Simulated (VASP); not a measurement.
# YAl15O23 (a cell with a defect) in VASP: further runs, part 2 of 2

VASP 6.6.1. Earlier steps stand in the parts before.

## Step 3: Single point, PBE

INCAR

```
ALGO = Normal
EDIFF = 1E-6
ENCUT = 520
GGA = PE
GGA_COMPAT = F
ISIF = 2
ISMEAR = -1
LASPH = T
LCHARG = F
LREAL = Auto
LWAVE = F
NBANDS = 122
NELECT = 192.0
NELM = 120
PREC = Accurate
SIGMA = 0.01
```

KPOINTS

```
Automatic mesh
0
Gamma
  1 1 1
  0.25 0.25 0.25
```

POSCAR

```
YAl15O23
1.0
    2.4039417600      1.3879164200      4.3742070900
   -4.8078835200      2.7758328500      8.7484141900
    0.0000000000     -5.5516656900      8.7484141900
Al Y O
15 1 23
Direct
    0.6734005219      0.3374711665      0.2972329610
    0.1412229385      0.0802083279      0.0744924302
    0.3514263915      0.1756602945      0.1774688748
    0.6103944512      0.3265749742      0.8376375423
    0.8366925246      0.4297515856      0.9241060887
    0.2297060409      0.0277108442      0.5892776206
    0.3005018575      0.1686228637      0.7018855603
    0.6383490228      0.8354007419      0.3209373884
    0.8815431306      0.9250822341      0.4194927883
    0.1408926292      0.5835034958      0.0661018591
    0.3379245217      0.6899006083      0.1713763880
    0.6527260151      0.8145843143      0.8276059987
    0.8390337808      0.9257468147      0.9297423295
    0.1347273510      0.5735194498      0.5748483074
    0.3395450202      0.6704183392      0.6795266440
    0.9177489789      0.4377377854      0.4385895939
    0.4372698806      0.0305795758      0.3791893070
    0.9524707296      0.1264320263      0.2797727397
    0.0546799799      0.3709406402      0.2273929174
    0.7435325457      0.2223215878      0.0260838078
    0.5376092087      0.4778600451      0.1216749278
    0.4381528832      0.0313113225      0.8744257407
    0.9323982922      0.1295304736      0.7580861159
    0.0304674009      0.3750753616      0.7192742104
    0.3709093288      0.2439469672      0.4830962069
    0.2261541288      0.2804482580      0.9767275221
    0.4946834581      0.4639186655      0.6527247991
    0.4146245951      0.5242332628      0.3763062809
    0.9369444887      0.6620371772      0.2454874993
    0.0505734285      0.8842119210      0.2225093021
    0.7403576984      0.7250407456      0.0263453195
    0.2598234101      0.7707564893      0.4704188300
    0.5515358926      0.9805729437      0.1211379126
    0.4291738079      0.5281533782      0.8778179556
    0.9275984104      0.6239877407      0.7792327911
    0.0553061994      0.8686967794      0.7238708621
    0.7446670024      0.7127103753      0.5252012066
    0.2470736880      0.7882549852      0.9608877397
    0.5925361062      0.9517793177      0.6286143266
```

Potentials or basis: VASP PAW PBE potentials, release 64 (Al, Y_sv, O).

Launch:

```sh
$ cat potpaw_PBE.64/Al/POTCAR potpaw_PBE.64/Y_sv/POTCAR potpaw_PBE.64/O/POTCAR > POTCAR
$ mpirun -np 1 vasp_std > vasp.out
```

OUTCAR:

```text
EDIFF = 1E-6
   ENCUT = 520
   GGA = PE
   ISIF = 2
   ISMEAR = -1
   LASPH = T
   LREAL = Auto
   NELECT = 192.0
   NELM = 120
   PREC = Accurate

 ion  position               nearest neighbor table
   1  0.673  0.337  0.297-  21 1.79  25 1.81  19 1.85  18 1.86  28 1.95   3 2.72  11 2.83  16 3.02
                             5 3.09  16 3.19   7 3.26   9 3.34
   2  0.141  0.080  0.074-  30 1.85  20 1.88  22 1.90  26 1.91  33 1.98  18 1.99   3 2.66   9 2.76
[... 414 lines left out ...]
  Total        6.0868020      2.9031095    -11.2743968     -0.1148382      2.8939508      2.0749090
  in kB       27.8420956     13.2793299    -51.5710601     -0.5252900     13.2374366      9.4909963
  external PRESSURE =      -3.4832116 kB  Pullay stress =       0.0000000 kB

 VOLUME and BASIS-vectors are now :
 -----------------------------------------------------------------------------
  energy-cutoff  :      520.00
  volume of cell :      350.27
      direct lattice vectors                 reciprocal lattice vectors
     2.403941760  1.387916420  4.374207090     0.207991728  0.120084080  0.076204287
    -4.807883520  2.775832850  8.748414190    -0.103995864  0.060042040  0.038102144
     0.000000000 -5.551665690  8.748414190    -0.000000000 -0.120084080  0.038102144

 POSITION                                       TOTAL-FORCE (eV/Angst)
 -----------------------------------------------------------------------------------
     -0.00371      0.22125      8.49825        -0.000961     -0.003560     -0.007853
     -0.04614      0.00509      1.97112        -0.000123     -0.000635     -0.006443
      0.00025     -0.00989      4.62653        -0.001069     -0.009296      0.011594
     -0.10278     -2.89659     12.85501         0.002652      0.003191     -0.015736
     -0.05484     -2.77615     15.50397        -0.003061      0.001584      0.005293
      0.41897     -2.87574      6.40245        -0.018835     -0.002241      0.003994
[... 31 lines left out ...]
     -3.19589     -2.80355     16.38298        -0.001104      0.002667      0.002459
     -3.15162     -0.02549     16.41781         0.007181     -0.007136      0.008066
 -----------------------------------------------------------------------------------
    total drift:                                0.005775      0.007256      0.001185

  FREE ENERGIE OF THE ION-ELECTRON SYSTEM (eV)
  ---------------------------------------------------
  free  energy   TOTEN  =      -307.0993594204 eV

  energy  without entropy=     -307.0993594204  energy(sigma->0) =     -307.09935942
```

OSZICAR:

```text
N       E                     dE             d eps       ncg     rms          rms(c)
DAV:   1     0.111453496742E+04    0.11145E+04   -0.10143E+05   244   0.151E+03
DAV:   2    -0.254505949971E+03   -0.13690E+04   -0.13165E+04   294   0.336E+02
DAV:   3    -0.338737461503E+03   -0.84232E+02   -0.83797E+02   296   0.872E+01
DAV:   4    -0.340651622319E+03   -0.19142E+01   -0.19108E+01   368   0.112E+01
DAV:   5    -0.340682501740E+03   -0.30879E-01   -0.30872E-01   304   0.133E+00    0.532E+01
DAV:   6    -0.307149761705E+03    0.33533E+02   -0.13794E+02   272   0.339E+01    0.367E+01
DAV:   7    -0.307152976323E+03   -0.32146E-02   -0.58707E+00   328   0.681E+00    0.222E+01
DAV:   8    -0.307138277840E+03    0.14698E-01   -0.14762E+00   288   0.531E+00    0.180E+00
DAV:   9    -0.307091658773E+03    0.46619E-01   -0.37524E-01   304   0.250E+00    0.102E+00
DAV:  10    -0.307101935790E+03   -0.10277E-01   -0.14000E-01   280   0.133E+00    0.586E-01
DAV:  11    -0.307098128037E+03    0.38078E-02   -0.17748E-02   320   0.665E-01    0.305E-01
DAV:  12    -0.307099157989E+03   -0.10300E-02   -0.41755E-03   280   0.224E-01    0.117E-01
DAV:  13    -0.307099398802E+03   -0.24081E-03   -0.52759E-04   328   0.101E-01    0.793E-02
DAV:  14    -0.307099353547E+03    0.45254E-04   -0.28536E-04   288   0.760E-02    0.312E-02
DAV:  15    -0.307099358414E+03   -0.48669E-05   -0.20188E-04   272   0.552E-02    0.142E-02
DAV:  16    -0.307099358973E+03   -0.55823E-06   -0.15499E-05   304   0.176E-02    0.854E-03
DAV:  17    -0.307099359420E+03   -0.44775E-06   -0.47661E-06   248   0.783E-03
   1 F= -.30709936E+03 E0= -.30709936E+03  d E =-.786798E-15
```

Wall time 2.8 min (1 thread of Intel Xeon 8481C, shared host); peak memory 0.57 GiB.

Results:

```yaml
Free_energy: -307.0994 eV
Largest_force: 0.042 eV/Å
```

Forces in eV/Å, atoms in the order of the input:
```
Al  -0.001 -0.004 -0.008
Al   0.000 -0.001 -0.006
Al  -0.001 -0.009  0.012
Al   0.003  0.003 -0.016
Al  -0.003  0.002  0.005
Al  -0.019 -0.002  0.004
Al  -0.001  0.013  0.002
Al   0.007 -0.005 -0.013
Al  -0.001 -0.002  0.014
Al  -0.003 -0.006 -0.004
Al   0.001  0.002  0.006
Al   0.004  0.009 -0.006
Al  -0.001 -0.005  0.004
Al   0.009  0.005 -0.004
Al  -0.004  0.004  0.010
Y    0.034 -0.020 -0.014
O   -0.004  0.006 -0.001
O   -0.005 -0.003 -0.007
O    0.006  0.014  0.007
O    0.009 -0.005  0.000
O    0.005  0.011  0.000
O    0.005 -0.005  0.006
O   -0.009 -0.016  0.005
O    0.003  0.006  0.005
O   -0.001  0.003 -0.007
O    0.003 -0.001 -0.003
O   -0.005 -0.015  0.000
O    0.002 -0.007  0.007
O   -0.021  0.019 -0.003
O   -0.001  0.003 -0.002
O    0.000  0.001 -0.003
O    0.001  0.008  0.001
O    0.000  0.009 -0.001
O   -0.003  0.000  0.000
O   -0.003 -0.005  0.003
O   -0.002 -0.007 -0.008
O   -0.012  0.003  0.004
O   -0.001  0.003  0.002
O    0.007 -0.007  0.008
```

Levels at points of the mesh, in eV from the Fermi level:
```
           k point  band 93  band 94  band 95  band 96  band 97  band 98  band 99  band 100
(0.25, 0.25, 0.25)    -0.74    -0.65    -0.50    -0.34     3.50     6.19     6.30      6.58
```

Caveat: the k points lie up to 1.22 Å⁻¹ apart, too coarse for converged energies, forces and pressures; the cell carries a net charge on a neutralising background, which shifts energy and pressure; the cell is charged against a uniform background, so pressure and absolute levels hang on convention.
